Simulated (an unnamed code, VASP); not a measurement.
Two plane-wave programs on Mg3Cd2Te3

File INCAR:

```
PREC     = Accurate       # precision mode
ENCUT    = 600            # plane-wave cutoff, eV
EDIFF    = 1E-7           # SCF threshold, eV
ISMEAR   = 0              # smearing method
SIGMA    = 0.2            # smearing width, eV
LREAL    = False          # projectors in reciprocal space
LASPH    = True           # aspherical terms in the spheres
NELM     = 80             # most SCF steps
ALGO     = Fast           # electronic algorithm
ISIF     = 3              # what is computed and relaxed
LWAVE    = False          # write WAVECAR
LCHARG   = False          # write CHGCAR
GGA      = PE             # functional
IBRION   = 2              # ionic algorithm
NSW      = 36             # ionic steps
EDIFFG   = -0.08          # ionic threshold
```

Contents of KPOINTS:

```
Automatic mesh
0
Gamma
  4 4 2
```

Contents of POSCAR:

```
Mg3Cd2Te3
1.0
    4.7893308000      0.0000000000      0.0000000000
   -2.3946654000      4.1476821400      0.0000000000
    0.0000000000      0.0000000000     11.3854211700
Mg Cd Te
3 2 3
Direct
    0.0000000000      0.0000000000      0.2969672700
    0.0000000000      0.0000000000      0.7030327300
    0.0000000000      0.0000000000      0.0000000000
    0.3333333300      0.6666666700      0.5000000000
    0.6666666700      0.3333333300      0.5000000000
    0.3333333300      0.6666666700      0.0000000000
    0.6666666700      0.3333333300      0.0000000000
    0.0000000000      0.0000000000      0.5000000000
```

Input for the unnamed code:

```yaml
crystal:
  lattice:
    - [4.7893308, 0.0, 0.0]
    - [-2.3946654, 4.14768214, 0.0]
    - [0.0, 0.0, 11.38542117]
  atoms:
    - { symbol: Mg, position: [0.0, 0.0, 0.29696727] }
    - { symbol: Mg, position: [0.0, 0.0, 0.70303273] }
    - { symbol: Mg, position: [0.0, 0.0, 0.0] }
    - { symbol: Cd, position: [0.33333333, 0.66666667, 0.5] }
    - { symbol: Cd, position: [0.66666667, 0.33333333, 0.5] }
    - { symbol: Te, position: [0.33333333, 0.66666667, 0.0] }
    - { symbol: Te, position: [0.66666667, 0.33333333, 0.0] }
    - { symbol: Te, position: [0.0, 0.0, 0.5] }
basis:
  ecutwfc: 420
kpoints:
  mp_grid: { grid: [4, 4, 2] }
hamiltonian:
  xc: pbe
scf:
  occupations: { method: gaussian, width: 0.2 }
  lower_state_search: "off"
output:
  forces: true
  stress: true
  eigenvalues: true
relax:
  adjacent_minimum: "off"
  f_tol: 0.08
  max_steps: 16
  cell: { stress_tol: 0.8 }
```

Alike in both runs: task relaxation of cell and atoms; functional PBE; k mesh 4 × 4 × 2; occupations gaussian, width 0.2 eV; no spin polarisation.

```csv
,VASP,unnamed code
version,VASP 6.6.1,unnamed code
potentials or method,"VASP PAW PBE potentials, release 64 (Mg, Cd, Te)","scalar-relativistic, plane waves, PAW"
plane-wave cutoff (eV),600,420
valence electrons in the cell,48,118
```

The unnamed code gave:

| Item | Value |
| --- | --- |
| gap on the k mesh at the Fermi level, each at its own relaxed structure (eV) | none |
| relaxed volume (Å³/atom) | 37.61 |
| relaxed length of the cell vector where the two differ most in proportion (Å) | 5.519 |

**Question.** Estimate VASP's values.

**Answer.** gap on the k mesh at the Fermi level, each at its own relaxed structure (eV): none; relaxed volume (Å³/atom): 38.96; relaxed length of the cell vector where the two differ most in proportion (Å): 5.589.

A gap of «none» marks a metal or a gap that the smearing closes. VASP's potentials hold 48 valence electrons a cell and the unnamed code's 118, so a difference there can come from the potentials and not from the codes.

The k mesh is coarse, so the values compare programs but aren't converged. Neither program's run includes spin-orbit coupling. Noted on VASP's run: the volume moved by over 15 %.

Cost of the runs:

- unnamed code: 58 s of wall time on 1 thread of an Intel Xeon Platinum 8375C (Ice Lake), started by `dft run input.yaml --threads 1 --pin off --max-ram 2560MiB --backend cpu --events-out ev --progress --plain --runs-dir out`.

Each run was timed once on a shared host, so it is rough. The unnamed code's time covers its whole relaxation, of 6 steps. The unnamed code was a development build.
